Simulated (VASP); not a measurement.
# Ba5Ge2F2 (P6/mmm) in VASP: single point with PBE

Aim: the single point of Ba5Ge2F2 with PBE.

All numbers are computed with VASP 6.6.1; they aren't measurements. Logs are shortened: lines on timing, memory, paths and dates and some standing lists are left out, and cuts for length are marked.

## (1) The cell of the first run

It takes space group P6/mmm (No. 191, hexagonal). The conventional cell has a = 5.892 Å, b = 5.892 Å, c = 11.740 Å, α = 90.00°, β = 90.00°, γ = 120.00°. Ba (site symmetry 3m) has 1 F at 2.66 Å and 1 Ge at 3.21 Å and 3 Ba at 3.40 Å within 3.5 Å. Within 4.5 Å of Ba (site symmetry 6/mmm) lie 6 F at 3.40 Å and 12 Ba at 4.32 Å. Ge (site symmetry -6m2) has 2 Ba at 3.21 Å and 3 Ge at 3.40 Å within 4.2 Å. F (site symmetry -6m2) has 5 Ba at 2.66 to 3.40 Å and 3 F at 3.40 Å within 3.5 Å.

The cell was generated, and may not be a known phase.

## (2) Single point, PBE

The input, INCAR:

```
SYSTEM = Ba5Ge2F2
  ALGO = Normal
  EDIFF = 1E-6
  ENCUT = 520
  GGA = PE
  ISIF = 2
  ISMEAR = 0
  LASPH = .TRUE.
  LCHARG = .FALSE.
  LREAL = .FALSE.
  LWAVE = .FALSE.
  NBANDS = 56
  NELM = 100
  PREC = Accurate
  SIGMA = 0.1
```

The input, KPOINTS:

```
k-points
0
G
  6 6 4
  0 0 0
```

The input, POSCAR:

```
Ba5Ge2F2
1.0
    5.8918759645      0.0000000000      0.0000000000
   -2.9459379823      5.1025142612      0.0000000000
    0.0000000000      0.0000000000     11.7403879835
Ba Ge F
5 2 2
Direct
    0.3333333333      0.6666666667      0.2732146342
    0.6666666667      0.3333333333      0.2732146342
    0.6666666667      0.3333333333      0.7267853658
    0.3333333333      0.6666666667      0.7267853658
    0.0000000000      0.0000000000      0.5000000000
    0.3333333333      0.6666666667      0.0000000000
    0.6666666667      0.3333333333      0.0000000000
    0.3333333333      0.6666666667      0.5000000000
    0.6666666667      0.3333333333      0.5000000000
```

Potentials or basis: VASP PAW PBE potentials, release 64 (Ba_sv, Ge_d, F).

Started as:

```bash
$ cat potpaw_PBE.64/Ba_sv/POTCAR potpaw_PBE.64/Ge_d/POTCAR potpaw_PBE.64/F/POTCAR > POTCAR
$ mpirun -np 1 vasp_std > vasp.out
```

OUTCAR:

```text
SYSTEM = Ba5Ge2F2
   EDIFF = 1E-6
   ENCUT = 520
   GGA = PE
   ISIF = 2
   ISMEAR = 0
   LASPH = .TRUE.
   LREAL = .FALSE.
   NELM = 100
   PREC = Accurate

 ion  position               nearest neighbor table
   1  0.333  0.667  0.273-   8 2.66   6 3.21   2 3.40   2 3.40   2 3.40   5 4.32   5 4.32   5 4.32

   2  0.667  0.333  0.273-   9 2.66   7 3.21   1 3.40   1 3.40   1 3.40   5 4.32   5 4.32   5 4.32

   3  0.667  0.333  0.727-   9 2.66   7 3.21   4 3.40   4 3.40   4 3.40   5 4.32   5 4.32   5 4.32

   4  0.333  0.667  0.727-   8 2.66   6 3.21   3 3.40   3 3.40   3 3.40   5 4.32   5 4.32   5 4.32

   5  0.000  0.000  0.500-   1 4.32   2 4.32   3 4.32   4 4.32   2 4.32   3 4.32   1 4.32   4 4.32
                             2 4.32   3 4.32   1 4.32   4 4.32
   6  0.333  0.667  0.000-   1 3.21   4 3.21
   7  0.667  0.333  0.000-   2 3.21   3 3.21
   8  0.333  0.667  0.500-   1 2.66   4 2.66
   9  0.667  0.333  0.500-   2 2.66   3 2.66

  LATTYP: Found a hexagonal cell.
 ALAT       =     5.8918759645
 C/A-ratio  =     1.9926400444

  Lattice vectors:

 A1 = (   5.8918759645,   0.0000000000,   0.0000000000)
 A2 = (  -2.9459379823,   5.1025142612,   0.0000000000)
 A3 = (   0.0000000000,   0.0000000000,  11.7403879835)

Analysis of symmetry for initial positions (statically):
=====================================================================
 Subroutine PRICEL returns:
 Original cell was already a primitive cell.

 Routine SETGRP: Setting up the symmetry group for a
 hexagonal supercell.

 Subroutine GETGRP returns: Found 24 space group operations
 (whereof 24 operations were pure point group operations)
 out of a pool of 24 trial point group operations.

The static configuration has the point symmetry D_6h.

Analysis of symmetry for dynamics (positions and initial velocities):
=====================================================================
 Subroutine PRICEL returns:
 Original cell was already a primitive cell.

 Routine SETGRP: Setting up the symmetry group for a
 hexagonal supercell.

 Subroutine GETGRP returns: Found 24 space group operations
 (whereof 24 operations were pure point group operations)
 out of a pool of 24 trial point group operations.

The dynamic configuration has the point symmetry D_6h.

 Subroutine INISYM returns: Found 24 space group operations
 (whereof 24 operations are pure point group operations),
 and found     1 'primitive' translations

----------------------------------------------------------------------------------------

                                     Primitive cell

  volume of cell :     352.9558

  direct lattice vectors                    reciprocal lattice vectors
     5.891875964  0.000000000  0.000000000     0.169725229  0.097990907  0.000000000
    -2.945937982  5.102514261  0.000000000     0.000000000  0.195981814  0.000000000
     0.000000000  0.000000000 11.740387983     0.000000000  0.000000000  0.085176061

  length of vectors
     5.891875964  5.891875965 11.740387983     0.195981814  0.195981814  0.085176061

  position of ions in fractional coordinates (direct lattice)
     0.333333333  0.666666667  0.273214634
     0.666666667  0.333333333  0.273214634
     0.666666667  0.333333333  0.726785366
     0.333333333  0.666666667  0.726785366
     0.000000000  0.000000000  0.500000000
     0.333333333  0.666666667  0.000000000
     0.666666667  0.333333333  0.000000000
     0.333333333  0.666666667  0.500000000
     0.666666667  0.333333333  0.500000000

  ion indices of the primitive-cell ions
   primitive index   ion index
                 1           1
                 2           2
                 3           3
                 4           4
                 5           5
                 6           6
                 7           7
                 8           8
                 9           9

----------------------------------------------------------------------------------------

 KPOINTS: k-points

Automatic generation of k-mesh.
 Grid dimensions read from file:
 generate k-points for:    6    6    4

 Generating k-lattice:

  Cartesian coordinates                     Fractional coordinates (reciprocal lattice)
     0.028287538  0.016331818  0.000000000     0.166666667  0.000000000  0.000000000
     0.000000000  0.032663636  0.000000000     0.000000000  0.166666667  0.000000000
     0.000000000  0.000000000  0.021294015     0.000000000  0.000000000  0.250000000

  Length of vectors
     0.032663636  0.032663636  0.021294015

  Shift w.r.t. Gamma in fractional coordinates (k-lattice)
     0.000000000  0.000000000  0.000000000

 Subroutine IBZKPT returns following result:
 ===========================================

 Found     21 irreducible k-points:

 Following reciprocal coordinates:
            Coordinates               Weight
  0.000000  0.000000  0.000000      1.000000
  0.166667  0.000000  0.000000      6.000000
  0.333333 -0.000000  0.000000      6.000000
  0.500000  0.000000  0.000000      3.000000
  0.166667  0.166667  0.000000      6.000000
  0.333333  0.166667  0.000000     12.000000
[... 13 lines left out ...]
  0.333333  0.166667  0.500000     12.000000
  0.333333  0.333333  0.500000      2.000000
   k-points           NKPTS =     21   k-points in BZ     NKDIM =     21   number of bands    NBANDS=     56
   number of dos      NEDOS =    301   number of ions     NIONS =      9
   total plane-waves  NPLWV = 207360
   dimension x,y,z NGX =    48 NGY =   48 NGZ =   90
   dimension x,y,z NGXF=    96 NGYF=   96 NGZF=  180
   ions per type =               5   2   2
   NGX,Y,Z   is equivalent  to a cutoff of  13.54, 13.54, 12.74 a.u.
   NGXF,Y,Z  is equivalent  to a cutoff of  27.09, 27.09, 25.49 a.u.
 SYSTEM =  Ba5Ge2F2
   PREC   = accura    normal or accurate (medium, high low for compatibility)
   ISTART =      0    job   : 0-new  1-cont  2-samecut
   ICHARG =      2    charge: 1-file 2-atom 10-const
   ISPIN  =      1    spin polarized calculation?
   LNONCOLLINEAR =      F non collinear calculations
   LSORBIT =      F    spin-orbit coupling
   LASPH  =      T    aspherical Exc in radial PAW
   ENCUT  =  520.0 eV  38.22 Ry    6.18 a.u.  10.95 10.95 21.83*2*pi/ulx,y,z
   NELM   =    100;   NELMIN=  2; NELMDL= -5     # of ELM steps
   EDIFF  = 0.1E-05   stopping-criterion for ELM
   LREAL  =      F    real-space projection
   EDIFFG = 0.1E-04   stopping-criterion for IOM
   NSW    =      0    number of steps for IOM
   IBRION =     -1    ionic relax: 0-MD 1-quasi-New 2-CG
   NFREE  =      0    steps in history (QN), initial steepest desc. (CG)
   ISIF   =      2    stress and relaxation
   ISYM   =      2    0-nonsym 1-usesym 2-fastsym
   POTIM  = 0.5000    time-step for ionic-motion
   TEBEG  =    0.0;   TEEND  =   0.0 temperature during run
   PSTRESS=    0.0 pullay stress
   NELECT =      92.0000    total number of electrons
   NUPDOWN=      -1.0000    fix difference up-down
   EMIN   =  10.00;   EMAX   =-10.00  energy-range for DOS
   EFERMI =   0.00;   METHOD = LEGACY
   ISMEAR =     0;   SIGMA  =   0.10  broadening in eV -4-tet -1-fermi 0-gaus
   EFERMI_NEDOS =   21; number of points for ismear=-14 and -15
   IALGO  =     38    algorithm
   IMIX   =      4    mixing-type and parameters
     AMIX     =   0.40;   BMIX     =  1.00
     AMIX_MAG =   1.60;   BMIX_MAG =  1.00
  volume/ion in A,a.u.               =      39.22       264.65
  Fermi-wavevector in a.u.,A,eV,Ry     =   1.045757  1.976194 14.879429  1.093607
  Thomas-Fermi vector in A             =   2.180566
   LORBIT       =      0    0 simple, 1 ext, 2 COOP (PROOUT), +10 PAW based schemes
   GGA     = PE    functional components
   LHFCALC =     F    Hartree Fock is set to
   AEXX    =    0.0000 exact exchange contribution
   IVDW    =     0    specifies the selected vdW correction
   LEPSILON=     F    determine dielectric tensor
   LRPA    =     F    only Hartree local field effects (RPA)
 non-spin polarized calculation
 Gauss-broadening in eV      SIGMA  =   0.10
  energy-cutoff  :      520.00
  volume of cell :      352.96
 maximum number of plane-waves:      9532
 NGX is ok and might be reduce to    48

 number of electron      92.0000013 magnetization

 Free energy of the ion-electron system (eV)
  ---------------------------------------------------
  ext. energy  EPLUGINS =         0.00000000
  ---------------------------------------------------
  free energy    TOTEN  =       -27.48483970 eV

  energy without entropy =      -27.42971318  energy(sigma->0) =      -27.45727644

 E-fermi :   2.1009     XC(G=0):  -7.9152

 val. band max:        2.0846646012   @ k =   0.1667   0.1667   0.0000
 cond. band min:       2.1070067598   @ k =   0.1667   0.1667   0.2500
 fundamental gap:      0.0223421586
 Fermi energy:         2.1008726363

 k-point     1 :       0.0000    0.0000    0.0000
  band No.  band energies     occupation
      1     -27.3452      2.00000
      2     -26.9462      2.00000
      3     -26.9378      2.00000
      4     -26.5188      2.00000
      5     -26.5064      2.00000
      6     -22.1316      2.00000
[... 48 lines left out ...]
     55       3.4925      0.00000
     56       3.8593      0.00000

 k-point     2 :       0.1667    0.0000    0.0000
  band No.  band energies     occupation
      1     -27.3440      2.00000
      2     -26.9229      2.00000
      3     -26.9136      2.00000
      4     -26.5457      2.00000
      5     -26.5333      2.00000
      6     -22.1286      2.00000
[... 48 lines left out ...]
     55       3.5403      0.00000
     56       3.7257      0.00000
[... 1060 lines left out ...]
     55       3.4816      0.00000
     56       4.0172      0.00000

 k-point    21 :       0.3333    0.3333    0.5000
  band No.  band energies     occupation
      1     -27.3404      2.00000
      2     -26.7399      2.00000
      3     -26.7399      2.00000
      4     -26.7288      2.00000
      5     -26.7288      2.00000
      6     -22.1139      2.00000
[... 48 lines left out ...]
     55       3.5033      0.00000
     56       3.9833      0.00000

------------------------ aborting loop because EDIFF is reached ----------------------------------------

  FORCE on cell =-STRESS in cart. coord.  units (eV):
  Direction    XX          YY          ZZ          XY          YZ          ZX
  --------------------------------------------------------------------------------------
  -------------------------------------------------------------------------------------
  Total        0.4250364      0.4250364      1.6821414     -0.0000000      0.0000000      0.0000000
  in kB        1.9293742      1.9293742      7.6357697     -0.0000000      0.0000000      0.0000000
  external PRESSURE =       3.8315060 kB  Pullay stress =       0.0000000 kB

 VOLUME and BASIS-vectors are now :
 -----------------------------------------------------------------------------
  energy-cutoff  :      520.00
  volume of cell :      352.96
      direct lattice vectors                 reciprocal lattice vectors
     5.891875964  0.000000000  0.000000000     0.169725229  0.097990907  0.000000000
    -2.945937982  5.102514261  0.000000000     0.000000000  0.195981814  0.000000000
     0.000000000  0.000000000 11.740387983     0.000000000  0.000000000  0.085176061

 POSITION                                       TOTAL-FORCE (eV/Angst)
 -----------------------------------------------------------------------------------
     -0.00000      3.40168      3.20765         0.000000     -0.000000     -0.047719
      2.94594      1.70084      3.20765        -0.000000      0.000000     -0.047719
      2.94594      1.70084      8.53274        -0.000000      0.000000      0.047719
     -0.00000      3.40168      8.53274         0.000000     -0.000000      0.047719
      0.00000      0.00000      5.87019         0.000000     -0.000000      0.000000
     -0.00000      3.40168      0.00000         0.000000      0.000000      0.000000
      2.94594      1.70084      0.00000        -0.000000      0.000000      0.000000
     -0.00000      3.40168      5.87019         0.000000     -0.000000      0.000000
      2.94594      1.70084      5.87019        -0.000000      0.000000     -0.000000
 -----------------------------------------------------------------------------------
    total drift:                               -0.000000      0.000000      0.000000

  FREE ENERGIE OF THE ION-ELECTRON SYSTEM (eV)
  ---------------------------------------------------
  free  energy   TOTEN  =       -27.4848396955 eV

  energy  without entropy=      -27.4297131804  energy(sigma->0) =      -27.45727644
```

Wall time 13 min (1 thread of Oxide Virtual Turin-like, shared host); peak memory 0.67 GiB.

Results:

```
Free energy            : -27.4848 eV
Pressure               : 0.4 GPa
Largest force          : 0.048 eV/Å
Band gap on the k mesh : zero (bands 46 and 47 overlap by 0.47 eV)
```

Forces on the atoms (eV/Å):
```
Ba   0.000  0.000 -0.048
Ba   0.000  0.000 -0.048
Ba   0.000  0.000  0.048
Ba   0.000  0.000  0.048
Ba   0.000  0.000  0.000
Ge   0.000  0.000  0.000
Ge   0.000  0.000  0.000
F    0.000  0.000  0.000
F    0.000  0.000  0.000
```

Stress tensor (GPa, compression positive):
```
0.19 0.00 0.00
0.00 0.19 0.00
0.00 0.00 0.76
```

Levels at points of the mesh, in eV from the Fermi level:
```csv
k point,band 44,band 45,band 46,band 47,band 48,band 49
"(0.00, 0.00, 0.00)",-0.91,-0.56,0.29,0.29,0.86,0.92
"(0.50, 0.00, 0.00)",-0.64,-0.32,-0.16,-0.13,0.15,0.59
"(0.00, 0.00, 0.50)",-0.94,-0.94,0.29,0.29,0.69,0.91
"(0.50, 0.00, 0.50)",-0.76,-0.28,-0.23,0.05,0.05,0.45
```

Caveat: spin-orbit coupling is left out, which moves the levels of the heavy elements.

The gap in the log of VASP goes by the Fermi energy; the results here count the filled bands.